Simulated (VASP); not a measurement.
# ZrO2 (m.bgw) (Fm-3m) in VASP: single point with PBE

Aim: the single point of ZrO2 (m.bgw) with PBE.

Everything below comes from runs of VASP 6.6.1. Logs are shortened: lines on timing, memory, paths and dates and some standing lists are left out, and cuts for length are marked.

### 1 The cell of the first run

Symmetry: Fm-3m, No. 225, cubic system. The conventional cell has a = 5.116 Å, b = 5.116 Å, c = 5.116 Å, α = 90.00°, β = 90.00°, γ = 90.00°. Within 2.9 Å of Zr (site symmetry m-3m) lie 8 O at 2.22 Å. Within 2.9 Å of O (site symmetry -43m) lie 4 Zr at 2.22 Å and 6 O at 2.56 Å.

### 2 Single point, PBE

INCAR reads:

```
  ALGO = Normal
  EDIFF = 1E-6
  ENCUT = 600
  GGA = PE
  GGA_COMPAT = F
  ISIF = 2
  ISMEAR = 0
  LASPH = T
  LCHARG = F
  LREAL = F
  LWAVE = F
  NBANDS = 19
  NELM = 120
  PREC = Accurate
  SIGMA = 0.01
```

KPOINTS reads:

```
k-points
0
Gamma
  4 4 4
```

POSCAR reads:

```
ZrO2
1.0
    0.0000000000      2.5579376047      2.5579376047
    2.5579376047      0.0000000000      2.5579376047
    2.5579376047      2.5579376047      0.0000000000
Zr O
1 2
Direct
    0.0000000000      0.0000000000      0.0000000000
    0.2500000000      0.2500000000      0.2500000000
    0.7500000000      0.7500000000      0.7500000000
```

Potentials or basis: VASP PAW PBE potentials, release 64 (Zr_sv, O).

Launch:

```sh
cat potpaw_PBE.64/Zr_sv/POTCAR potpaw_PBE.64/O/POTCAR > POTCAR
mpirun -np 1 vasp_std > vasp.out
```

OUTCAR:

```text
EDIFF = 1E-6
   ENCUT = 600
   GGA = PE
   ISIF = 2
   ISMEAR = 0
   LASPH = T
   LREAL = F
   NELM = 120
   PREC = Accurate

 ion  position               nearest neighbor table
   1  0.000  0.000  0.000-   3 2.22   3 2.22   3 2.22   2 2.22   3 2.22   2 2.22   2 2.22   2 2.22

   2  0.250  0.250  0.250-   1 2.22   1 2.22   1 2.22   1 2.22
   3  0.750  0.750  0.750-   1 2.22   1 2.22   1 2.22   1 2.22

  LATTYP: Found a face centered cubic cell.
 ALAT       =     5.1158752094

  Lattice vectors:

 A1 = (   0.0000000000,   2.5579376047,   2.5579376047)
 A2 = (   2.5579376047,   0.0000000000,   2.5579376047)
 A3 = (   2.5579376047,   2.5579376047,   0.0000000000)

Analysis of symmetry for initial positions (statically):
=====================================================================
 Subroutine PRICEL returns:
 Original cell was already a primitive cell.

 Routine SETGRP: Setting up the symmetry group for a
 face centered cubic supercell.

 Subroutine GETGRP returns: Found 48 space group operations
 (whereof 48 operations were pure point group operations)
 out of a pool of 48 trial point group operations.

The static configuration has the point symmetry O_h .

Analysis of symmetry for dynamics (positions and initial velocities):
=====================================================================
 Subroutine PRICEL returns:
 Original cell was already a primitive cell.

 Routine SETGRP: Setting up the symmetry group for a
 face centered cubic supercell.

 Subroutine GETGRP returns: Found 48 space group operations
 (whereof 48 operations were pure point group operations)
 out of a pool of 48 trial point group operations.

The dynamic configuration has the point symmetry O_h .

 Subroutine INISYM returns: Found 48 space group operations
 (whereof 48 operations are pure point group operations),
 and found     1 'primitive' translations

----------------------------------------------------------------------------------------

                                     Primitive cell

  volume of cell :      33.4734

  direct lattice vectors                    reciprocal lattice vectors
     0.000000000  2.557937605  2.557937605    -0.195469975  0.195469975  0.195469975
     2.557937605  0.000000000  2.557937605     0.195469975 -0.195469975  0.195469975
     2.557937605  2.557937605  0.000000000     0.195469975  0.195469975 -0.195469975

  length of vectors
     3.617470052  3.617470052  3.617470052     0.338563928  0.338563928  0.338563928

  position of ions in fractional coordinates (direct lattice)
     0.000000000  0.000000000  0.000000000
     0.250000000  0.250000000  0.250000000
     0.750000000  0.750000000  0.750000000

  ion indices of the primitive-cell ions
   primitive index   ion index
                 1           1
                 2           2
                 3           3

----------------------------------------------------------------------------------------

 KPOINTS: k-points

Automatic generation of k-mesh.
 Grid dimensions read from file:
 generate k-points for:    4    4    4

 Generating k-lattice:

  Cartesian coordinates                     Fractional coordinates (reciprocal lattice)
    -0.048867494  0.048867494  0.048867494     0.250000000  0.000000000  0.000000000
     0.048867494 -0.048867494  0.048867494     0.000000000  0.250000000  0.000000000
     0.048867494  0.048867494 -0.048867494     0.000000000  0.000000000  0.250000000

  Length of vectors
     0.084640982  0.084640982  0.084640982

  Shift w.r.t. Gamma in fractional coordinates (k-lattice)
     0.000000000  0.000000000  0.000000000

 Subroutine IBZKPT returns following result:
 ===========================================

 Found      8 irreducible k-points:

 Following reciprocal coordinates:
            Coordinates               Weight
  0.000000  0.000000  0.000000      1.000000
  0.250000  0.000000  0.000000      8.000000
  0.500000  0.000000  0.000000      4.000000
  0.250000  0.250000  0.000000      6.000000
  0.500000  0.250000  0.000000     24.000000
 -0.250000  0.250000  0.000000     12.000000
  0.500000  0.500000  0.000000      3.000000
 -0.250000  0.500000  0.250000      6.000000
   k-points           NKPTS =      8   k-points in BZ     NKDIM =      8   number of bands    NBANDS=     19
   number of dos      NEDOS =    301   number of ions     NIONS =      3
   total plane-waves  NPLWV =  27000
   dimension x,y,z NGX =    30 NGY =   30 NGZ =   30
   dimension x,y,z NGXF=    60 NGYF=   60 NGZF=   60
   ions per type =               1   2
   NGX,Y,Z   is equivalent  to a cutoff of  13.79, 13.79, 13.79 a.u.
   NGXF,Y,Z  is equivalent  to a cutoff of  27.57, 27.57, 27.57 a.u.
 SYSTEM =  unknown system
   PREC   = accura    normal or accurate (medium, high low for compatibility)
   ISTART =      0    job   : 0-new  1-cont  2-samecut
   ICHARG =      2    charge: 1-file 2-atom 10-const
   ISPIN  =      1    spin polarized calculation?
   LNONCOLLINEAR =      F non collinear calculations
   LSORBIT =      F    spin-orbit coupling
   LASPH  =      T    aspherical Exc in radial PAW
   ENCUT  =  600.0 eV  44.10 Ry    6.64 a.u.   7.22  7.22  7.22*2*pi/ulx,y,z
   NELM   =    120;   NELMIN=  2; NELMDL= -5     # of ELM steps
   EDIFF  = 0.1E-05   stopping-criterion for ELM
   LREAL  =      F    real-space projection
[... 7 lines left out ...]
   TEBEG  =    0.0;   TEEND  =   0.0 temperature during run
   PSTRESS=    0.0 pullay stress
   NELECT =      24.0000    total number of electrons
   NUPDOWN=      -1.0000    fix difference up-down
   EMIN   =  10.00;   EMAX   =-10.00  energy-range for DOS
   EFERMI =   0.00;   METHOD = LEGACY
   ISMEAR =     0;   SIGMA  =   0.01  broadening in eV -4-tet -1-fermi 0-gaus
   EFERMI_NEDOS =   21; number of points for ismear=-14 and -15
   IALGO  =     38    algorithm
   IMIX   =      4    mixing-type and parameters
     AMIX     =   0.40;   BMIX     =  1.00
     AMIX_MAG =   1.60;   BMIX_MAG =  1.00
  volume/ion in A,a.u.               =      11.16        75.30
  Fermi-wavevector in a.u.,A,eV,Ry     =   1.465251  2.768923 29.211163  2.146960
  Thomas-Fermi vector in A             =   2.581130
   LORBIT       =      0    0 simple, 1 ext, 2 COOP (PROOUT), +10 PAW based schemes
   GGA     = PE    functional components
   LHFCALC =     F    Hartree Fock is set to
   AEXX    =    0.0000 exact exchange contribution
   IVDW    =     0    specifies the selected vdW correction
   LEPSILON=     F    determine dielectric tensor
   LRPA    =     F    only Hartree local field effects (RPA)
 non-spin polarized calculation
 Gauss-broadening in eV      SIGMA  =   0.01
  energy-cutoff  :      600.00
  volume of cell :       33.47
 maximum number of plane-waves:      1139
 NGX is ok and might be reduce to    30
   NGX = 15   NGY = 15   NGZ = 15

 number of electron      23.9999994 magnetization

 Free energy of the ion-electron system (eV)
  ---------------------------------------------------
  ext. energy  EPLUGINS =         0.00000000
  ---------------------------------------------------
  free energy    TOTEN  =       -28.57284774 eV

  energy without entropy =      -28.57284774  energy(sigma->0) =      -28.57284774

 E-fermi :   7.1432     XC(G=0): -11.7009

 val. band max:        7.0506805408   @ k =   0.5000   0.5000   0.0000
 cond. band min:      10.3622365884   @ k =   0.0000   0.0000   0.0000
 fundamental gap:      3.3115560477
 Fermi energy:         7.1432283059

 k-point     1 :       0.0000    0.0000    0.0000
  band No.  band energies     occupation
      1     -41.1096      2.00000
      2     -18.9279      2.00000
      3     -18.9279      2.00000
      4     -18.9279      2.00000
      5     -11.0724      2.00000
      6      -8.5714      2.00000
[... 11 lines left out ...]
     18      16.2344      0.00000
     19      21.3138      0.00000

 k-point     2 :       0.2500    0.0000    0.0000
  band No.  band energies     occupation
      1     -41.0882      2.00000
      2     -19.2645      2.00000
      3     -18.9608      2.00000
      4     -18.9608      2.00000
      5     -10.4143      2.00000
      6      -8.9966      2.00000
[... 11 lines left out ...]
     18      15.9963      0.00000
     19      20.2563      0.00000

 k-point     3 :       0.5000    0.0000    0.0000
  band No.  band energies     occupation
      1     -41.0666      2.00000
      2     -19.5646      2.00000
      3     -18.9932      2.00000
      4     -18.9932      2.00000
      5     -10.1244      2.00000
      6      -8.9501      2.00000
[... 11 lines left out ...]
     18      16.0421      0.00000
     19      20.8248      0.00000

 k-point     4 :       0.2500    0.2500    0.0000
  band No.  band energies     occupation
      1     -41.0810      2.00000
      2     -19.2974      2.00000
      3     -19.0098      2.00000
      4     -19.0098      2.00000
      5     -10.0979      2.00000
      6      -9.2154      2.00000
[... 11 lines left out ...]
     18      15.5809      0.00000
     19      21.3822      0.00000

 k-point     5 :       0.5000    0.2500    0.0000
  band No.  band energies     occupation
      1     -41.0595      2.00000
      2     -19.4828      2.00000
      3     -19.1658      2.00000
      4     -19.0423      2.00000
      5      -9.6728      2.00000
      6      -9.2513      2.00000
[... 11 lines left out ...]
     18      17.8776      0.00000
     19      21.4001      0.00000

 k-point     6 :      -0.2500    0.2500    0.0000
  band No.  band energies     occupation
      1     -41.0666      2.00000
      2     -19.3876      2.00000
      3     -19.1904      2.00000
      4     -18.9937      2.00000
      5      -9.7629      2.00000
      6      -9.2968      2.00000
[... 11 lines left out ...]
     18      17.5760      0.00000
     19      21.2169      0.00000

 k-point     7 :       0.5000    0.5000    0.0000
  band No.  band energies     occupation
      1     -41.0524      2.00000
      2     -19.6157      2.00000
      3     -19.0906      2.00000
      4     -19.0906      2.00000
      5      -9.7450      2.00000
      6      -9.0420      2.00000
[... 11 lines left out ...]
     18      20.3283      0.00000
     19      20.5812      0.00000

 k-point     8 :      -0.2500    0.5000    0.2500
  band No.  band energies     occupation
      1     -41.0523      2.00000
      2     -19.3635      2.00000
      3     -19.3635      2.00000
      4     -19.0942      2.00000
      5      -9.3794      2.00000
      6      -9.3794      2.00000
[... 11 lines left out ...]
     18      19.2803      0.00000
     19      22.8156      0.00000

------------------------ aborting loop because EDIFF is reached ----------------------------------------

  FORCE on cell =-STRESS in cart. coord.  units (eV):
  Direction    XX          YY          ZZ          XY          YZ          ZX
  --------------------------------------------------------------------------------------
  -------------------------------------------------------------------------------------
  Total        0.0140193      0.0140193      0.0140193      0.0000000      0.0000000     -0.0000000
  in kB        0.6710201      0.6710201      0.6710201      0.0000000      0.0000000     -0.0000000
  external PRESSURE =       0.6710201 kB  Pullay stress =       0.0000000 kB

 VOLUME and BASIS-vectors are now :
 -----------------------------------------------------------------------------
  energy-cutoff  :      600.00
  volume of cell :       33.47
      direct lattice vectors                 reciprocal lattice vectors
     0.000000000  2.557937605  2.557937605    -0.195469975  0.195469975  0.195469975
     2.557937605  0.000000000  2.557937605     0.195469975 -0.195469975  0.195469975
     2.557937605  2.557937605  0.000000000     0.195469975  0.195469975 -0.195469975

 POSITION                                       TOTAL-FORCE (eV/Angst)
 -----------------------------------------------------------------------------------
      0.00000      0.00000      0.00000        -0.000000     -0.000000     -0.000000
      1.27897      1.27897      1.27897        -0.000000     -0.000000     -0.000000
      3.83691      3.83691      3.83691         0.000000      0.000000      0.000000
 -----------------------------------------------------------------------------------
    total drift:                                0.000000     -0.000000      0.000000

  FREE ENERGIE OF THE ION-ELECTRON SYSTEM (eV)
  ---------------------------------------------------
  free  energy   TOTEN  =       -28.5728477425 eV

  energy  without entropy=      -28.5728477425  energy(sigma->0) =      -28.57284774
```

It used 14 s of CPU time on 1 thread of AMD EPYC 7R13 Processor (Zen 3), on a shared host.

What came out:

| Quantity | Value |
| --- | --- |
| Free energy | -28.5728 eV |
| Pressure | 0.1 GPa |
| Band gap on the k mesh | 3.31 eV, indirect (least direct gap 3.74 eV) |

Caveat: the k points lie up to 0.53 Å⁻¹ apart.
